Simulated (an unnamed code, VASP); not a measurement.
**Ge in VASP and in the unnamed code**

The input INCAR:

```
PREC = Accurate
ENCUT = 520
EDIFF = 1E-6
ISMEAR = 0
SIGMA = 0.15
LREAL = F
LASPH = T
NELM = 100
ALGO = Normal
ISIF = 2
LWAVE = F
LCHARG = F
GGA = PS
NBANDS = 13
```

Contents of KPOINTS:

```
Automatic mesh
0
Gamma
  24 24 22
```

File POSCAR:

```
Ge
1.0
    1.3826056148     -2.5195012414      0.0000000000
    1.3826056148      2.5195012414      0.0000000000
    0.0000000000      0.0000000000      2.6691550597
Ge
1
Direct
    0.5000000000      0.5000000000      0.0000000000
```

Input for the unnamed code:

```yaml
crystal:
  lattice:
    - [1.3826056148, -2.5195012414, 0.0]
    - [1.3826056148, 2.5195012414, 0.0]
    - [0.0, 0.0, 2.6691550597]
  atoms:
    - { symbol: Ge, position: [0.5, 0.5, 0.0] }
basis:
  ecutwfc: 420
kpoints:
  mp_grid: { grid: [24, 24, 22] }
hamiltonian:
  xc: pbesol
scf:
  occupations: { method: gaussian, width: 0.15 }
output:
  forces: true
  stress: true
  eigenvalues: true
```

Change from the starting cell: strain +0.0100 x Voigt [0, 0, 1, 0, 0, 0], atoms carried along.

Alike in both runs: task single point; functional PBEsol; k mesh 24 × 24 × 22; occupations gaussian, width 0.15 eV; no spin polarisation.

```csv
,VASP,unnamed code
version,VASP 6.6.1,unnamed code
potentials or method,"VASP PAW PBE potentials, release 64 (Ge_d)","scalar-relativistic, plane waves, PAW"
plane-wave cutoff (eV),520,420
valence electrons in the cell,14,14
```

|  | VASP | unnamed code | unnamed code less VASP |
| --- | --- | --- | --- |
| gap on the k mesh at the Fermi level (eV) | none | none | - |
| pressure (GPa) | -0.8 | -0.7 | +0.11 |
| traceless stress, the component that is largest in VASP (GPa) | 2.01 | 1.99 | -0.023 |

VASP's potentials were made for PBE, not for PBEsol. A gap of «none» marks a metal or a gap that the smearing closes. The functional is the same, so the differences come from potentials, cutoffs and numerics.

Run times:

- unnamed code: 17 s of wall time on 1 thread of an Arm Neoverse V2, started by `dft run input.yaml --threads 1 --pin off --max-ram 2560MiB --backend cpu --events-out ev --progress --plain --runs-dir out`.

Each run was timed once on a host shared with other jobs, which can slow it. A time includes anything else that the run computed. The unnamed code was a development build. These times show the scale of the cost.
